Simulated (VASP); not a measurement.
A run of VASP 6.6.1:

POSCAR

```
Re
1.0
    2.7653363785      0.0000000000      0.0000000000
   -1.3826681893      2.3948515538      0.0000000000
    0.0000000000      0.0000000000      4.4735766300
Re
2
Direct
    0.3333333333      0.6666666667      0.2500000000
    0.6666666667      0.3333333333      0.7500000000
```

Contents of INCAR.step1:

```
  PREC = Accurate
  ENCUT = 520
  ISMEAR = 0
  SIGMA = 0.15
  LREAL = F
  LASPH = T
  NELM = 60
  NBANDS = 14
  GGA = PE
  ALGO = Normal
  EDIFF = 1E-4
  LWAVE = T
  LCHARG = F
```

The input INCAR.step2:

```
  PREC = Accurate
  ENCUT = 520
  EDIFF = 1E-7
  ISMEAR = 0
  SIGMA = 0.15
  LREAL = F
  LASPH = T
  NELM = 60
  ALGO = Normal
  ISIF = 2
  LWAVE = F
  LCHARG = F
  METAGGA = R2SCAN
  LMIXTAU = T
  NBANDS = 14
  ISTART = 1
```

The input KPOINTS:

```
Automatic mesh
0
Gamma
  21 21 12
```

Potentials or basis: VASP PAW PBE potentials, release 64 (Re).

Run with:

```console
$ cat potpaw_PBE.64/Re/POTCAR > POTCAR
$ cp INCAR.step1 INCAR
$ mpirun -np 1 vasp_std > vasp.out
$ cp INCAR.step2 INCAR
$ mpirun -np 1 vasp_std > vasp.out
```

Hardware: 1 thread of Intel Xeon 8481C (shared host).

Q: How long does it take, and how much memory?

A: It took 8.9 min on 1 thread of Intel Xeon 8481C, with other jobs on the host, peak memory 0.26 GiB. Counts: k points 336.
